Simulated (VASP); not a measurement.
# LaAl3Cl (Pm-3m) in VASP: single point with PBE

Aim: the single point of LaAl3Cl with PBE.

Program: VASP 6.6.1. These are calculated values, not measurements. Logs are shortened: lines on timing, memory, paths and dates and some standing lists are left out, and cuts for length are marked.

**1. The cell of the first run**

Symmetry: Pm-3m, No. 221, cubic system. The conventional cell has a = 4.654 Å, b = 4.654 Å, c = 4.654 Å, α = 90.00°, β = 90.00°, γ = 90.00°. La (site symmetry m-3m) has 12 Al at 3.29 Å and 8 Cl at 4.03 Å within 4.3 Å. Within 3.1 Å of Al (site symmetry 4/mmm) lie 2 Cl at 2.33 Å. Cl (site symmetry m-3m) has 6 Al at 2.33 Å within 3.1 Å.

The cell was generated, and may not be a known phase.

**2. Single point, PBE**

File INCAR:

```
PREC = Accurate
ENCUT = 500
EDIFF = 1E-6
ISMEAR = 0
SIGMA = 0.1
LREAL = False
LASPH = True
NELM = 200
ALGO = Normal
ISIF = 2
LWAVE = False
LCHARG = False
GGA = PE
NBANDS = 22
GGA_COMPAT = False
LMAXMIX = 6
```

File KPOINTS:

```
regular mesh
0
Gamma
  4 4 4
```

File POSCAR:

```
LaAl3Cl
1.0
    4.6541512700      0.0000000000      0.0000000000
    0.0000000000      4.6541512700      0.0000000000
    0.0000000000      0.0000000000      4.6541512700
La Al Cl
1 3 1
Direct
    0.0000000000      0.0000000000      0.0000000000
    0.0000000000      0.5000000000      0.5000000000
    0.5000000000      0.0000000000      0.5000000000
    0.5000000000      0.5000000000      0.0000000000
    0.5000000000      0.5000000000      0.5000000000
```

Potentials or basis: VASP PAW PBE potentials, release 64 (La, Al, Cl).

On the command line:

```console
cat potpaw_PBE.64/La/POTCAR potpaw_PBE.64/Al/POTCAR potpaw_PBE.64/Cl/POTCAR > POTCAR
mpirun -np 1 vasp_std > vasp.out
```

OUTCAR:

```text
PREC = Accurate
   ENCUT = 500
   EDIFF = 1E-6
   ISMEAR = 0
   LREAL = False
   LASPH = True
   NELM = 200
   ISIF = 2
   GGA = PE

 ion  position               nearest neighbor table
   1  0.000  0.000  0.000-   2 3.29   3 3.29   4 3.29   2 3.29   3 3.29   2 3.29   4 3.29   2 3.29
                             3 3.29   4 3.29   3 3.29   4 3.29
   2  0.000  0.500  0.500-   5 2.33   5 2.33   4 3.29   1 3.29   1 3.29   4 3.29   1 3.29   3 3.29
                             1 3.29   3 3.29   4 3.29   3 3.29   4 3.29   3 3.29
   3  0.500  0.000  0.500-   5 2.33   5 2.33   4 3.29   1 3.29   1 3.29   4 3.29   2 3.29   4 3.29
                             2 3.29   4 3.29   1 3.29   2 3.29   1 3.29   2 3.29
   4  0.500  0.500  0.000-   5 2.33   5 2.33   3 3.29   1 3.29   2 3.29   3 3.29   2 3.29   1 3.29
                             3 3.29   3 3.29   1 3.29   2 3.29   2 3.29   1 3.29
   5  0.500  0.500  0.500-   2 2.33   3 2.33   4 2.33   4 2.33   3 2.33   2 2.33

  LATTYP: Found a simple cubic cell.
 ALAT       =     4.6541512700

  Lattice vectors:

 A1 = (   4.6541512700,   0.0000000000,   0.0000000000)
 A2 = (   0.0000000000,   4.6541512700,   0.0000000000)
 A3 = (   0.0000000000,   0.0000000000,   4.6541512700)

Analysis of symmetry for initial positions (statically):
=====================================================================
 Subroutine PRICEL returns:
 Original cell was already a primitive cell.

 Routine SETGRP: Setting up the symmetry group for a
 simple cubic supercell.

 Subroutine GETGRP returns: Found 48 space group operations
 (whereof 48 operations were pure point group operations)
 out of a pool of 48 trial point group operations.

The static configuration has the point symmetry O_h .

Analysis of symmetry for dynamics (positions and initial velocities):
=====================================================================
 Subroutine PRICEL returns:
 Original cell was already a primitive cell.

 Routine SETGRP: Setting up the symmetry group for a
 simple cubic supercell.

 Subroutine GETGRP returns: Found 48 space group operations
 (whereof 48 operations were pure point group operations)
 out of a pool of 48 trial point group operations.

The dynamic configuration has the point symmetry O_h .

 Subroutine INISYM returns: Found 48 space group operations
 (whereof 48 operations are pure point group operations),
 and found     1 'primitive' translations

----------------------------------------------------------------------------------------

                                     Primitive cell

  volume of cell :     100.8141

  direct lattice vectors                    reciprocal lattice vectors
[... 83 lines left out ...]
   NFREE  =      0    steps in history (QN), initial steepest desc. (CG)
   ISIF   =      2    stress and relaxation
   ISYM   =      2    0-nonsym 1-usesym 2-fastsym
   POTIM  = 0.5000    time-step for ionic-motion
   TEBEG  =    0.0;   TEEND  =   0.0 temperature during run
   PSTRESS=    0.0 pullay stress
   NELECT =      27.0000    total number of electrons
   NUPDOWN=      -1.0000    fix difference up-down
   EMIN   =  10.00;   EMAX   =-10.00  energy-range for DOS
   EFERMI =   0.00;   METHOD = LEGACY
   ISMEAR =     0;   SIGMA  =   0.10  broadening in eV -4-tet -1-fermi 0-gaus
   EFERMI_NEDOS =   21; number of points for ismear=-14 and -15
   IALGO  =     38    algorithm
   IMIX   =      4    mixing-type and parameters
     AMIX     =   0.40;   BMIX     =  1.00
     AMIX_MAG =   1.60;   BMIX_MAG =  1.00
  volume/ion in A,a.u.               =      20.16       136.07
  Fermi-wavevector in a.u.,A,eV,Ry     =   1.055251  1.994134 15.150818  1.113554
  Thomas-Fermi vector in A             =   2.190442
   LORBIT       =      0    0 simple, 1 ext, 2 COOP (PROOUT), +10 PAW based schemes
   GGA     = PE    functional components
   LHFCALC =     F    Hartree Fock is set to
   AEXX    =    0.0000 exact exchange contribution
   IVDW    =     0    specifies the selected vdW correction
   LEPSILON=     F    determine dielectric tensor
   LRPA    =     F    only Hartree local field effects (RPA)
 non-spin polarized calculation
 Gauss-broadening in eV      SIGMA  =   0.10
  energy-cutoff  :      500.00
  volume of cell :      100.81
 maximum number of plane-waves:      2562
 NGX is ok and might be reduce to    36

 number of electron      27.0000004 magnetization

 Free energy of the ion-electron system (eV)
  ---------------------------------------------------
  ext. energy  EPLUGINS =         0.00000000
  ---------------------------------------------------
  free energy    TOTEN  =       -16.56337908 eV

  energy without entropy =      -16.55293652  energy(sigma->0) =      -16.55815780

 E-fermi :   7.9192     XC(G=0): -10.1343

 val. band max:        7.9045274349   @ k =   0.2500   0.2500   0.0000
 cond. band min:       8.1250408470   @ k =   0.2500   0.0000   0.0000
 fundamental gap:      0.2205134121
 Fermi energy:         7.9192369070

 k-point     1 :       0.0000    0.0000    0.0000
  band No.  band energies     occupation
      1     -24.1563      2.00000
      2     -11.3977      2.00000
      3      -7.9161      2.00000
      4      -7.9161      2.00000
      5      -7.9161      2.00000
      6      -0.3344      2.00000
[... 239 lines left out ...]
     21      10.5101      0.00000
     22      10.6679      0.00000

------------------------ aborting loop because EDIFF is reached ----------------------------------------

  FORCE on cell =-STRESS in cart. coord.  units (eV):
  Direction    XX          YY          ZZ          XY          YZ          ZX
  --------------------------------------------------------------------------------------
  -------------------------------------------------------------------------------------
  Total        8.8730701      8.8730701      8.8730701      0.0000000      0.0000000     -0.0000000
  in kB      141.0142530    141.0142530    141.0142530      0.0000000      0.0000000     -0.0000000
  external PRESSURE =     141.0142530 kB  Pullay stress =       0.0000000 kB

 VOLUME and BASIS-vectors are now :
 -----------------------------------------------------------------------------
  energy-cutoff  :      500.00
  volume of cell :      100.81
      direct lattice vectors                 reciprocal lattice vectors
     4.654151270  0.000000000  0.000000000     0.214861946  0.000000000  0.000000000
     0.000000000  4.654151270  0.000000000     0.000000000  0.214861946  0.000000000
     0.000000000  0.000000000  4.654151270     0.000000000  0.000000000  0.214861946

 POSITION                                       TOTAL-FORCE (eV/Angst)
 -----------------------------------------------------------------------------------
      0.00000      0.00000      0.00000         0.000000      0.000000      0.000000
      0.00000      2.32708      2.32708         0.000000      0.000000      0.000000
      2.32708      0.00000      2.32708         0.000000      0.000000      0.000000
      2.32708      2.32708      0.00000         0.000000      0.000000      0.000000
      2.32708      2.32708      2.32708         0.000000      0.000000      0.000000
 -----------------------------------------------------------------------------------
    total drift:                                0.000000      0.000000      0.000000

  FREE ENERGIE OF THE ION-ELECTRON SYSTEM (eV)
  ---------------------------------------------------
  free  energy   TOTEN  =       -16.5633790808 eV

  energy  without entropy=      -16.5529365186  energy(sigma->0) =      -16.55815780
```

OSZICAR:

```text
N       E                     dE             d eps       ncg     rms          rms(c)
DAV:   1     0.214072102848E+03    0.21407E+03   -0.93906E+03   440   0.133E+03
DAV:   2     0.235189227197E+02   -0.19055E+03   -0.17178E+03   520   0.244E+02
DAV:   3    -0.138495671371E+02   -0.37368E+02   -0.33841E+02   658   0.112E+02
DAV:   4    -0.168843312967E+02   -0.30348E+01   -0.29137E+01   768   0.330E+01
DAV:   5    -0.170079768834E+02   -0.12365E+00   -0.12348E+00   656   0.518E+00    0.165E+01
DAV:   6    -0.165906936534E+02    0.41728E+00   -0.15625E+00   756   0.630E+00    0.104E+01
DAV:   7    -0.165653131230E+02    0.25381E-01   -0.36662E-01   632   0.274E+00    0.392E+00
DAV:   8    -0.165643936378E+02    0.91949E-03   -0.48477E-02   772   0.182E+00    0.835E-01
DAV:   9    -0.165633996734E+02    0.99396E-03   -0.54763E-03   744   0.473E-01    0.145E-01
DAV:  10    -0.165633811685E+02    0.18505E-04   -0.37162E-04   858   0.104E-01    0.665E-02
DAV:  11    -0.165633780639E+02    0.31046E-05   -0.31982E-05   716   0.480E-02    0.148E-02
DAV:  12    -0.165633792849E+02   -0.12210E-05   -0.55076E-06   792   0.204E-02    0.249E-03
DAV:  13    -0.165633790808E+02    0.20412E-06   -0.26679E-07   424   0.363E-03
   1 F= -.16563379E+02 E0= -.16558158E+02  d E =-.104426E-01
```

Wall time 15 s (1 thread of Intel Xeon 8481C, shared host); peak memory 0.21 GiB.

Results:

```yaml
Free_energy: -16.5634 eV
Pressure: 14.1 GPa
Band_gap_on_the_k_mesh: zero (an odd number of electrons rules out a gap without spin polarisation)
```

Caveat: the cell stands under pressure; spin-orbit coupling is left out, which moves the levels of the heavy elements.

The gap in the log of VASP goes by the Fermi energy; the results here count the filled bands.